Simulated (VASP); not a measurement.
A run of VASP 6.6.1 is set up as follows.

INCAR

```
PREC = Accurate
ENCUT = 500
EDIFF = 1E-6
ISMEAR = 0
SIGMA = 0.1
LREAL = F
LASPH = T
NELM = 120
ALGO = Normal
ISIF = 2
LWAVE = F
LCHARG = F
GGA = PE
NBANDS = 24
GGA_COMPAT = F
```

Contents of KPOINTS:

```
Automatic mesh
0
Gamma
  10 10 10
```

The input POSCAR:

```
GeB4P
1.0
    0.0000000000      3.1009862087      3.1009862087
    3.1009862087      0.0000000000      3.1009862087
    3.1009862087      3.1009862087      0.0000000000
Ge B P
1 4 1
Direct
    0.0000000000      0.0000000000      0.0000000000
    0.3558314883      0.3558314883      0.3558314883
    0.9325055350      0.3558314883      0.3558314883
    0.3558314883      0.3558314883      0.9325055350
    0.3558314883      0.9325055350      0.3558314883
    0.7500000000      0.7500000000      0.7500000000
```

Potentials or basis: VASP PAW PBE potentials, release 64 (Ge_d, B, P).

Command:

```sh
$ cat potpaw_PBE.64/Ge_d/POTCAR potpaw_PBE.64/B/POTCAR potpaw_PBE.64/P/POTCAR > POTCAR
$ mpirun -np 1 vasp_std > vasp.out
```

Problem. Estimate the band gap on the k mesh.

Solution. Zero (an odd number of electrons rules out a gap without spin polarisation).

Problem. Predict the pressure.

Solution. 0.0 GPa.

Problem. What does it give for the largest force?

Solution. 0.008 eV/Å.

Forces on the atoms (eV/Å):
```
Ge   0.000  0.000  0.000
B    0.005  0.005  0.005
B    0.005 -0.005 -0.005
B   -0.005 -0.005  0.005
B   -0.005  0.005 -0.005
P    0.000  0.000  0.000
```

Caveat: an odd number of electrons without spin polarisation forces a metal; a magnetic or distorted state may lie lower.

Timing: the PBE single point behind this (6 atoms in its input) took 39 s on one MPI rank of Intel Xeon (Emerald Rapids). The host was shared with other jobs, which can slow a run.
